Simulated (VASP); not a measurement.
# Ta2PtS4 (P4mm) in VASP: further runs, part 2 of 2

VASP 6.6.1. Earlier steps stand in the parts before.

### 3 Single point, PBE, collinear spin

Contents of INCAR:

```
SYSTEM = Ta2PtS4
PREC     = Accurate       ! precision mode
ENCUT    = 520            ! plane-wave cutoff, eV
EDIFF    = 1E-6           ! SCF threshold, eV
ISMEAR   = 0              ! smearing method
SIGMA    = 0.1            ! smearing width, eV
LREAL    = .False.        ! projectors in reciprocal space
LASPH    = .True.         ! aspherical terms in the spheres
NELM     = 150            ! most SCF steps
ALGO     = Normal         ! electronic algorithm
ISIF     = 2              ! what is computed and relaxed
LWAVE    = .False.        ! write WAVECAR
LCHARG   = .False.        ! write CHGCAR
ISPIN    = 2              ! spin polarisation
MAGMOM   = 1 1 1 0 0 0 0  ! initial moments
LORBIT   = 11             ! projections on sites
LMAXMIX  = 4              ! l up to which the mixer works
GGA      = PE             ! functional
NBANDS   = 41             ! bands
```

Contents of KPOINTS:

```
Automatic mesh
0
Gamma
  4 4 4
  0 0 0
```

Contents of POSCAR:

```
Ta2PtS4
1.0
    5.3797907300      0.0000000000      0.0000000000
    0.0000000000      5.3797907300      0.0000000000
    0.0000000000      0.0000000000      4.7539308600
Ta Pt S
2 1 4
Direct
    0.5000000000      0.0000000000      0.3355226400
    0.0000000000      0.5000000000      0.3355226400
    0.5000000000      0.5000000000      0.9690287000
    0.7850516700      0.5000000000      0.6401021500
    0.2149483300      0.5000000000      0.6401021500
    0.5000000000      0.7850516700      0.6401021500
    0.5000000000      0.2149483300      0.6401021500
```

Potentials or basis: VASP PAW PBE potentials, release 64 (Ta_pv, Pt, S).

The run is started by

```
$ cat potpaw_PBE.64/Ta_pv/POTCAR potpaw_PBE.64/Pt/POTCAR potpaw_PBE.64/S/POTCAR > POTCAR
$ mpirun -np 1 vasp_std > vasp.out
```

OUTCAR:

```text
SYSTEM = Ta2PtS4
   PREC = Accurate
   ENCUT = 520
   EDIFF = 1E-6
   ISMEAR = 0
   LREAL = .False.
   LASPH = .True.
   NELM = 150
   ISIF = 2
   ISPIN = 2
   LORBIT = 11
   GGA = PE

 ion  position               nearest neighbor table
   1  0.500  0.000  0.336-   6 1.85   7 1.85   3 3.20   3 3.20
   2  0.000  0.500  0.336-   4 1.85   5 1.85   3 3.20   3 3.20
   3  0.500  0.500  0.969-   4 2.19   5 2.19   6 2.19   7 2.19   1 3.20   2 3.20   1 3.20   2 3.20

   4  0.785  0.500  0.640-   2 1.85   6 2.17   7 2.17   3 2.19   5 2.31
   5  0.215  0.500  0.640-   2 1.85   6 2.17   7 2.17   3 2.19   4 2.31
   6  0.500  0.785  0.640-   1 1.85   4 2.17   5 2.17   3 2.19   7 2.31
   7  0.500  0.215  0.640-   1 1.85   4 2.17   5 2.17   3 2.19   6 2.31

  LATTYP: Found a simple tetragonal cell.
 ALAT       =     5.3797907300
 C/A-ratio  =     0.8836646440

  Lattice vectors:

 A1 = (   5.3797907300,   0.0000000000,   0.0000000000)
 A2 = (   0.0000000000,   5.3797907300,   0.0000000000)
 A3 = (   0.0000000000,   0.0000000000,   4.7539308600)

Analysis of symmetry for initial positions (statically):
=====================================================================
 Subroutine PRICEL returns:
 Original cell was already a primitive cell.

 Routine SETGRP: Setting up the symmetry group for a
 simple tetragonal supercell.

 Subroutine GETGRP returns: Found  8 space group operations
 (whereof  8 operations were pure point group operations)
 out of a pool of 16 trial point group operations.

The static configuration has the point symmetry C_4v.

Analysis of symmetry for dynamics (positions and initial velocities):
=====================================================================
 Subroutine PRICEL returns:
 Original cell was already a primitive cell.

 Routine SETGRP: Setting up the symmetry group for a
 simple tetragonal supercell.

 Subroutine GETGRP returns: Found  8 space group operations
 (whereof  8 operations were pure point group operations)
 out of a pool of 16 trial point group operations.
[... 183 lines left out ...]
      5     -27.9847      1.00000
      6     -27.9847      1.00000
[... 763 lines left out ...]
     39      12.4047      0.00000
     40      12.6843      0.00000
 Fermi energy:         6.1958168282

 spin component 2

 k-point     1 :       0.0000    0.0000    0.0000
  band No.  band energies     occupation
      1     -29.2366      1.00000
      2     -29.2184      1.00000
      3     -28.7555      1.00000
      4     -28.7555      1.00000
      5     -27.9847      1.00000
      6     -27.9847      1.00000
[... 763 lines left out ...]
     39      12.4047      0.00000
     40      12.6843      0.00000
 [bands above 40 left out]

------------------------ aborting loop because EDIFF is reached ----------------------------------------

  FORCE on cell =-STRESS in cart. coord.  units (eV):
  Direction    XX          YY          ZZ          XY          YZ          ZX
  --------------------------------------------------------------------------------------
  -------------------------------------------------------------------------------------
  Total       52.5578768     52.5578768     88.0630612      0.0000000     -0.0000000      0.0000000
  in kB      612.0188090    612.0188090   1025.4647468      0.0000000     -0.0000000      0.0000000
  external PRESSURE =     749.8341216 kB  Pullay stress =       0.0000000 kB

 VOLUME and BASIS-vectors are now :
 -----------------------------------------------------------------------------
  energy-cutoff  :      520.00
  volume of cell :      137.59
      direct lattice vectors                 reciprocal lattice vectors
     5.379790730  0.000000000  0.000000000     0.185880836  0.000000000  0.000000000
     0.000000000  5.379790730  0.000000000     0.000000000  0.185880836  0.000000000
     0.000000000  0.000000000  4.753930860     0.000000000  0.000000000  0.210352239

 POSITION                                       TOTAL-FORCE (eV/Angst)
 -----------------------------------------------------------------------------------
      2.68990      0.00000      1.59505        -0.000000      0.000000    -25.104232
      0.00000      2.68990      1.59505        -0.000000      0.000000    -25.104232
      2.68990      2.68990      4.60670        -0.000000     -0.000000     10.913607
      4.22341      2.68990      3.04300        -5.565451      0.000000      9.823714
      1.15638      2.68990      3.04300         5.565451     -0.000000      9.823714
      2.68990      4.22341      3.04300        -0.000000     -5.565451      9.823714
      2.68990      1.15638      3.04300        -0.000000      5.565451      9.823714
 -----------------------------------------------------------------------------------
    total drift:                               -0.000000     -0.000000      0.000935

  FREE ENERGIE OF THE ION-ELECTRON SYSTEM (eV)
  ---------------------------------------------------
  free  energy   TOTEN  =       -23.1405124317 eV

  energy  without entropy=      -23.1036996859  energy(sigma->0) =      -23.12210606

 total charge

# of ion       s       p       d       tot
------------------------------------------
    1        0.404   6.229   3.201   9.834
    2        0.404   6.229   3.201   9.834
    3        0.750   0.823   8.369   9.941
    4        1.412   2.513   0.000   3.925
    5        1.412   2.513   0.000   3.925
    6        1.412   2.513   0.000   3.925
    7        1.412   2.513   0.000   3.925
--------------------------------------------------
tot          7.206  23.331  14.771  45.309

 magnetization (x)

# of ion       s       p       d       tot
------------------------------------------
    1       -0.000   0.000   0.000   0.000
    2       -0.000   0.000   0.000   0.000
    3       -0.000  -0.000   0.000   0.000
    4        0.000   0.000   0.000   0.000
    5        0.000   0.000   0.000   0.000
    6        0.000   0.000   0.000   0.000
    7        0.000   0.000   0.000   0.000
--------------------------------------------------
tot         -0.000   0.000   0.000   0.000
```

OSZICAR:

```text
N       E                     dE             d eps       ncg     rms          rms(c)
DAV:   1     0.487942693808E+03    0.48794E+03   -0.28018E+04  3032   0.127E+03
DAV:   2     0.323641004165E+01   -0.48471E+03   -0.46477E+03  3542   0.337E+02
DAV:   3    -0.267522384181E+02   -0.29989E+02   -0.29159E+02  3727   0.796E+01
[... 11 lines left out ...]
DAV:  15    -0.231405042573E+02   -0.79203E-05   -0.16972E-05  3327   0.214E-02    0.150E-02
DAV:  16    -0.231405083436E+02   -0.40864E-05   -0.52454E-06  3296   0.945E-03    0.632E-03
DAV:  17    -0.231405111783E+02   -0.28346E-05   -0.16096E-06  2693   0.428E-03    0.347E-03
DAV:  18    -0.231405123048E+02   -0.11266E-05   -0.11679E-06  2642   0.341E-03    0.193E-03
DAV:  19    -0.231405124317E+02   -0.12686E-06   -0.19398E-07  2216   0.151E-03
   1 F= -.23140512E+02 E0= -.23122106E+02  d E =-.368127E-01  mag=    -0.0000
```

Run time: 4.1 min. Hardware: 1 thread of Intel Xeon 8259CL, shared host; peak memory 0.37 GiB.

Results:

```yaml
Free_energy: -23.1405 eV
Pressure: 75.0 GPa
Largest_force: 25.104 eV/Å
Band_gap_on_the_k_mesh: zero (filled and empty bands overlap)
Net_moment: 0.00 μB per cell
Valence_electrons_inside_the_program's_atomic_spheres: Ta 9.83; Pt 9.94; S 3.92
```

Forces on the atoms (eV/Å):
```
Ta    0.000   0.000 -25.104
Ta    0.000   0.000 -25.104
Pt    0.000   0.000  10.914
S    -5.565   0.000   9.824
S     5.565   0.000   9.824
S     0.000  -5.565   9.824
S     0.000   5.565   9.824
```

Stress tensor (GPa, compression positive):
```
 61.20   0.00   0.00
  0.00  61.20   0.00
  0.00   0.00 102.55
```

Caveat: the stress differs along the axes, from 61 to 103 GPa; spin-orbit coupling is left out, which moves the levels of the heavy elements; forces of over 1 eV/Å act on the atoms, so gaps and moduli don't describe the material at rest.
